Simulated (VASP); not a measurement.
**Zr2N: relaxation of cell and atoms with PBEsol**

Crystal: Zr2N.

```
Zr N
1.0
     5.41300    0.00000    0.00000
     0.00000    5.41300    0.00000
     0.00000    0.00000    3.30779
Zr N
4 2
Direct
  0.29613 0.29613 0.00000
  0.70387 0.70387 0.00000
  0.79613 0.20387 0.50000
  0.20387 0.79613 0.50000
  0.00000 0.00000 0.00000
  0.50000 0.50000 0.50000
```

| Quantity | Value |
| --- | --- |
| Program | VASP 6.6.1 |
| Task | relaxation of cell and atoms |
| Functional | PBEsol |
| Potentials or basis | VASP PAW PBE potentials, release 64 (Zr_sv, N) |
| Cutoff | 600 eV |
| k mesh | 2 × 2 × 4 |
| Occupations | gaussian, width 0.1 eV |
| Spin | no spin polarisation |
| Dipole correction | no |
| Further INCAR settings | ALGO = Normal; EDIFF = 1e-06; IBRION = 2; EDIFFG = -0.01; NSW = 80; ISIF = 3 |

- Relaxed volume: 15.68 Å³/atom
- Relaxed cell: a = 5.356 Å, b = 5.356 Å, c = 3.279 Å, α = 90.00°, β = 90.00°, γ = 90.00°
- Space group after relaxing (to 0.1 Å): P4_2/mnm (No. 136)
- Energy gained by relaxing: 9.2 meV/atom
- Ionic steps: 8
- Pressure after relaxing: 0.0 GPa
- Band gap on the k mesh: zero (bands 29 and 30 overlap by 2.55 eV)

Stress tensor (GPa, compression positive):
```
-0.01  0.00  0.00
 0.00 -0.01  0.00
 0.00  0.00 -0.10
```

The path:
```tsv
step	energy change (eV)	largest force (eV/Å)	pressure (GPa)	volume (Å³)
1	0.0000	0.1966	-5.23	96.92
2	0.0779	0.2494	9.89	89.71
3	-0.0492	0.2104	0.08	94.10
4	-0.0492	0.2109	0.20	94.05
5	-0.0544	0.0649	0.10	94.03
6	-0.0549	0.0041	0.07	94.02
7	-0.0549	0.0007	-0.12	94.12
8	-0.0549	0.0013	-0.04	94.08
```

Final structure:
```xyz
6
Lattice="5.3563 0.0000 0.0000 0.0000 5.3563 0.0000 0.0000 0.0000 3.2792" Properties=species:S:1:pos:R:3 pbc="T T T"
Zr    1.5742    1.5742    0.0000
Zr    3.7820    3.7820    0.0000
Zr    4.2524    1.1039    1.6396
Zr    1.1039    4.2524    1.6396
N     0.0000    0.0000    0.0000
N     2.6781    2.6781    1.6396
```

Levels at points of the mesh, in eV from the Fermi level:
| k point | band 26 | band 27 | band 28 | band 29 | band 30 | band 31 | band 32 | band 33 | band 34 |
| --- | --- | --- | --- | --- | --- | --- | --- | --- | --- |
| (0.00, 0.00, 0.00) | -1.97 | 0.49 | 0.59 | 0.77 | 1.12 | 1.12 | 1.45 | 1.45 | 1.49 |
| (0.50, 0.00, 0.00) | -1.96 | -0.92 | -0.92 | 1.52 | 1.52 | 1.56 | 1.56 | 1.85 | 1.85 |
| (0.50, 0.50, 0.00) | -1.40 | -1.06 | -1.06 | 0.91 | 0.91 | 1.40 | 1.40 | 1.72 | 1.72 |
| (0.00, 0.00, 0.50) | -1.07 | -1.05 | -1.05 | -1.03 | -1.03 | 1.98 | 1.98 | 3.16 | 3.16 |
| (0.50, 0.00, 0.50) | -1.76 | -0.79 | -0.79 | -0.70 | -0.70 | 1.61 | 1.61 | 3.46 | 3.46 |
| (0.50, 0.50, 0.50) | -1.54 | -0.90 | -0.90 | -0.13 | -0.13 | 1.36 | 1.36 | 2.88 | 2.88 |

Wall time 2 min on 1 thread of AMD EPYC 9R45 96-Core Processor (Zen 5) (shared host), peak memory 0.23 GiB.

Caveat: the k points lie up to 0.59 Å⁻¹ apart in the final cell, too coarse for converged energies and pressures of a metal; the PAW data sets were made with another functional, which shifts forces and pressure a little.
